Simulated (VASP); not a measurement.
Set up this calculation in VASP 6.6.1, as the native input.

```yaml
Task: single point
Functional: PBE
Potentials_or_basis: VASP PAW PBE potentials, release 64 (Ba_sv, Br)
Cutoff: 500 eV
k_mesh: 5 × 5 × 5
Occupations: fermi-dirac, width 0.01 eV
Spin: no spin polarisation
Dipole_correction: no
Further_INCAR_settings: ALGO = Normal; EDIFF = 1e-06; NBANDS = 16
```

The structure of BaBr lies in POSCAR:

```
BaBr
1.0
    0.0000000000      3.2121380000      3.2121380000
    3.2121380000      0.0000000000      3.2121380000
    3.2121380000      3.2121380000      0.0000000000
Ba Br
1 1
Direct
    0.0000000000      0.0000000000      0.0000000000
    0.5000000000      0.5000000000      0.5000000000
```

One way to write it, as run:

INCAR

```
PREC     = Accurate       # precision mode
ENCUT    = 500            # plane-wave cutoff, eV
EDIFF    = 1E-6           # SCF threshold, eV
ISMEAR   = -1             # smearing method
SIGMA    = 0.01           # smearing width, eV
LREAL    = F              # projectors in reciprocal space
LASPH    = T              # aspherical terms in the spheres
NELM     = 120            # most SCF steps
ALGO     = Normal         # electronic algorithm
ISIF     = 2              # what is computed and relaxed
LWAVE    = F              # write WAVECAR
LCHARG   = T              # write CHGCAR
GGA      = PE             # functional
LELF     = T              # ELF
LVHAR    = T            
NBANDS   = 16             # bands
GGA_COMPAT= F
```

KPOINTS

```
regular mesh
0
Gamma
  5 5 5
```

Potentials or basis: VASP PAW PBE potentials, release 64 (Ba_sv, Br).

Command:

```console
$ cat potpaw_PBE.64/Ba_sv/POTCAR potpaw_PBE.64/Br/POTCAR > POTCAR
$ mpirun -np 1 vasp_std > vasp.out
```

Results of the run:

```yaml
Pressure: 3.4 GPa
Band_gap_on_the_k_mesh: zero (an odd number of electrons rules out a gap without spin polarisation)
```

Caveat: the cell stands under pressure; spin-orbit coupling is left out, which moves the levels of the heavy elements; an odd number of electrons without spin polarisation forces a metal; a magnetic or distorted state may lie lower.

Run time: 25 s on 1 thread of Intel(R) Xeon(R) Processor (Emerald Rapids), on a shared host, peak memory 0.2 GiB.
